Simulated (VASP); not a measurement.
Runs of VASP 6.6.1 on TaN. The structure is hexagonal, space group P-6m2 (No. 187). The conventional cell has a = 2.938 Å, b = 2.938 Å, c = 2.883 Å, α = 90.00°, β = 90.00°, γ = 120.00°. Within 3.0 Å of Ta (site symmetry -6m2) lie 6 N at 2.23 Å and 8 Ta at 2.88 to 2.94 Å. Within 3.0 Å of N (site symmetry -6m2) lie 6 Ta at 2.23 Å and 8 N at 2.88 to 2.94 Å. 

```csv
spin,fixed moment (μB),gap on the mesh (eV),pressure (GPa),moment (μB)
collinear,1.5,-,28.6,1.50
collinear,-,none,13.5,0.00
collinear,2.2,-,43.3,2.20
"collinear, zero start",-,none,13.5,0.00
collinear,1.8,-,(a),1.80
```

Alike in all rows: task single point; level LDA+U; potentials or basis VASP PAW LDA potentials, release 64 (Ta_pv, N); Ta d U = 7.0 eV; cell as given; k mesh 7 × 7 × 7; cutoff (eV) 600; smearing gaussian 0.05 eV.

Question: Fill in the values left out.

Answer: (a) 34.3.

Caveats: the cell stands under pressure; spin-orbit coupling is left out, which moves the levels of the heavy elements; the total moment is fixed, so each spin has its own Fermi level and the state may be an excited one (at least some runs).

A k mesh can miss the band edges, and the runs leave out spin-orbit coupling on Ta.

A gap of «none» marks levels without a gap at the run's occupations.

Timing: 5 timed runs behind this (LDA+U single point; inputs of 2 atoms) took 14 to 26 s of wall time each (median 23 s), on one MPI rank of Intel Xeon 8481C. Launch command: `mpirun -np 1 vasp_std > vasp.out`. The hosts were shared with other jobs.
